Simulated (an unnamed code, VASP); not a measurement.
**Cd3CuO: VASP beside the unnamed code**

Contents of INCAR:

```
SYSTEM = Cd3CuO
PREC = Accurate
ENCUT = 600
EDIFF = 1E-6
ISMEAR = 0
SIGMA = 0.1
LREAL = .FALSE.
LASPH = .TRUE.
NELM = 60
ALGO = Normal
ISIF = 3
LWAVE = .FALSE.
LCHARG = .FALSE.
GGA = PE
IBRION = 2
NSW = 100
EDIFFG = -0.01
```

File KPOINTS:

```
regular mesh
0
G
  10 10 4
  0 0 0
```

POSCAR

```
Cd3CuO
1.0
    3.1610435300      0.0000000000      0.0000000000
    0.0000000000      3.1610435300      0.0000000000
    0.0000000000      0.0000000000      9.7736047347
Cd Cu O
3 1 1
Direct
    0.5000000000      0.5000000000      0.5000000000
    0.5000000000      0.5000000000      0.1664733011
    0.5000000000      0.5000000000      0.8335266989
    0.0000000000      0.0000000000      0.0000000000
    0.0000000000      0.0000000000      0.5000000000
```

Input for the unnamed code:

```yaml
crystal:
  lattice:
    - [3.16104353, 0.0, 0.0]
    - [0.0, 3.16104353, 0.0]
    - [0.0, 0.0, 9.7736047347]
  atoms:
    - { symbol: Cd, position: [0.5, 0.5, 0.5] }
    - { symbol: Cd, position: [0.5, 0.5, 0.1664733011] }
    - { symbol: Cd, position: [0.5, 0.5, 0.8335266989] }
    - { symbol: Cu, position: [0.0, 0.0, 0.0] }
    - { symbol: O, position: [0.0, 0.0, 0.5] }
basis:
  ecutwfc: 420
kpoints:
  mp_grid: { grid: [10, 10, 4] }
hamiltonian:
  xc: pbe
scf:
  occupations: { method: gaussian, width: 0.1 }
output:
  forces: true
  stress: true
  eigenvalues: true
relax:
  adjacent_minimum: "off"
  f_tol: 0.01
  max_steps: 80
  cell: { stress_tol: 0.05 }
```

Alike in both runs: task relaxation of cell and atoms; functional PBE; k mesh 10 × 10 × 4; occupations gaussian, width 0.1 eV; no spin polarisation.

|  | VASP | unnamed code |
| --- | --- | --- |
| version | VASP 6.6.1 | unnamed code |
| potentials or method | VASP PAW PBE potentials, release 64 (Cd, Cu, O) | scalar-relativistic, plane waves, PAW |
| plane-wave cutoff (eV) | 600 | 420 |
| valence electrons in the cell | 53 | 85 |

|  | VASP | unnamed code | unnamed code less VASP |
| --- | --- | --- | --- |
| gap on the k mesh at the Fermi level, each at its own relaxed structure (eV) | none | none | - |
| relaxed volume (Å³/atom) | 20.01 | 19.92 | -0.092 |
| relaxed length of the cell vector where the two differ most in proportion (Å) | 3.163 | 3.151 | -0.0122 |

A gap of «none» marks a metal or a gap that the smearing closes. VASP's potentials hold 53 valence electrons a cell and the unnamed code's 85, so a difference there can come from the potentials and not from the codes.

Time and hardware:

- unnamed code: 32 s of wall time on 1 thread of an AMD EPYC 9R45 (Zen 5), started by `dft run input.yaml --threads 1 --pin off --max-ram 2560MiB --backend cpu --events-out ev --progress --plain --runs-dir out`.

Each time is that of a single run on a host shared with other jobs, which can slow it. The unnamed code's time covers its whole relaxation, of 7 steps. The unnamed code was a development build.
